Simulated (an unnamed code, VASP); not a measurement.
# Two plane-wave programs on Ba3Sn

Contents of INCAR:

```
SYSTEM = Ba3Sn
  PREC = Accurate
  ENCUT = 600
  EDIFF = 1E-7
  ISMEAR = 0
  SIGMA = 0.1
  LREAL = .False.
  LASPH = .True.
  NELM = 100
  ALGO = Fast
  ISIF = 3
  LWAVE = .False.
  LCHARG = .False.
  GGA = PE
  IBRION = 2
  NSW = 100
  EDIFFG = -0.01
```

The input KPOINTS:

```
regular mesh
0
Gamma
  8 8 8
  0 0 0
```

POSCAR

```
Ba3Sn
1.0
    5.5801350508      0.0000000000      0.0000000000
    0.0000000000      5.5801350508      0.0000000000
    0.0000000000      0.0000000000      5.5801350508
Ba Sn
3 1
Direct
    0.0000000000      0.5000000000      0.5000000000
    0.5000000000      0.0000000000      0.5000000000
    0.5000000000      0.5000000000      0.0000000000
    0.0000000000      0.0000000000      0.0000000000
```

Input for the unnamed code:

```yaml
crystal:
  lattice:
    - [5.5801350508, 0.0, 0.0]
    - [0.0, 5.5801350508, 0.0]
    - [0.0, 0.0, 5.5801350508]
  atoms:
    - { symbol: Ba, position: [0.0, 0.5, 0.5] }
    - { symbol: Ba, position: [0.5, 0.0, 0.5] }
    - { symbol: Ba, position: [0.5, 0.5, 0.0] }
    - { symbol: Sn, position: [0.0, 0.0, 0.0] }
basis:
  ecutwfc: 420
kpoints:
  mp_grid: { grid: [8, 8, 8] }
hamiltonian:
  xc: pbe
scf:
  occupations: { method: gaussian, width: 0.1 }
output:
  forces: true
  stress: true
  eigenvalues: true
relax:
  adjacent_minimum: "off"
  f_tol: 0.01
  max_steps: 80
  cell: { stress_tol: 0.05 }
```

Alike in both runs: task relaxation of cell and atoms; functional PBE; k mesh 8 × 8 × 8; occupations gaussian, width 0.1 eV; no spin polarisation.

|  | VASP | unnamed code |
| --- | --- | --- |
| version | VASP 6.6.1 | unnamed code |
| potentials or method | VASP PAW PBE potentials, release 64 (Ba_sv, Sn_d) | scalar-relativistic, plane waves, PAW |
| plane-wave cutoff (eV) | 600 | 420 |
| valence electrons in the cell | 44 | 44 |

The unnamed code gave:

| Quantity | Value |
| --- | --- |
| gap on the k mesh at the Fermi level, each at its own relaxed structure (eV) | none |
| relaxed volume (Å³/atom) | 43.54 |
| relaxed length of the cell vector where the two differ most in proportion (Å) | 5.584 |

Problem. Estimate VASP's values.

Solution. gap on the k mesh at the Fermi level, each at its own relaxed structure (eV): none; relaxed volume (Å³/atom): 44.27; relaxed length of the cell vector where the two differ most in proportion (Å): 5.615.

A gap of «none» marks a metal or a gap that the smearing closes.

Spin-orbit coupling is off throughout.

Cost of the runs:

|  | unnamed code | VASP |
| --- | --- | --- |
| wall time | 42 s | not given |
| run on | 1 thread | 1 core |
| processor | Arm Neoverse V2 | Intel Xeon Platinum 8259CL (Skylake/Cascade Lake) |
| launch command | `dft run input.yaml --threads 1 --pin off --max-ram 2560MiB --backend cpu --events-out ev --progress --plain --runs-dir out` | `mpirun -np 1 vasp_std > vasp.out` |

Each time is that of a single run on a shared host, so it is rough. The unnamed code's time covers its whole relaxation, of 3 steps. The unnamed code was a development build.
